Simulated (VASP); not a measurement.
Write the native input for VASP 6.6.1 that does the following.

```yaml
Task: single point
Functional: PBE
Potentials_or_basis: VASP PAW PBE potentials, release 64 (K_sv, H, Cl)
Cutoff: 500 eV
k_mesh: 3 × 3 × 3
Occupations: gaussian, width 0.15 eV
Spin: no spin polarisation
Dipole_correction: no
Further_INCAR_settings: ALGO = Normal; EDIFF = 1e-06; NBANDS = 25
```

The structure of KH2Cl3 lies in POSCAR:

```
KH2Cl3
1.0
    6.2211067699      0.0000000000      0.0000000000
   -3.1105533850      5.3876365024      0.0000000000
    0.0000000000      0.0000000000      4.2085917371
K H Cl
1 2 3
Direct
    0.0000000000      0.0000000000      0.5000000000
    0.6666666667      0.3333333333      0.0007466382
    0.3333333333      0.6666666667      0.9992533618
    0.5000000000      0.0000000000      0.0000000000
    0.0000000000      0.5000000000      0.0000000000
    0.5000000000      0.5000000000      0.0000000000
```

The cell was generated, and may not be a known phase.

The input as run:

INCAR

```
ALGO = Normal
EDIFF = 1E-6
ENCUT = 500
GGA = PE
GGA_COMPAT = False
ISIF = 2
ISMEAR = 0
LASPH = True
LCHARG = False
LREAL = False
LWAVE = False
NBANDS = 25
NELM = 120
PREC = Accurate
SIGMA = 0.15
```

KPOINTS

```
k-points
0
Gamma
  3 3 3
```

Potentials or basis: VASP PAW PBE potentials, release 64 (K_sv, H, Cl).

Run with:

```bash
$ cat potpaw_PBE.64/K_sv/POTCAR potpaw_PBE.64/H/POTCAR potpaw_PBE.64/Cl/POTCAR > POTCAR
$ mpirun -np 1 vasp_std > vasp.out
```

Results of the run:

```yaml
Pressure: -0.3 GPa
Largest_force: 0.008 eV/Å
Band_gap_on_the_k_mesh: 0.86 eV (least direct gap 0.89 eV)
```

Caveat: the k points lie up to 0.50 Å⁻¹ apart.

Wall time 33 s on 1 thread of Intel Xeon 8481C (shared host), peak memory 0.25 GiB.
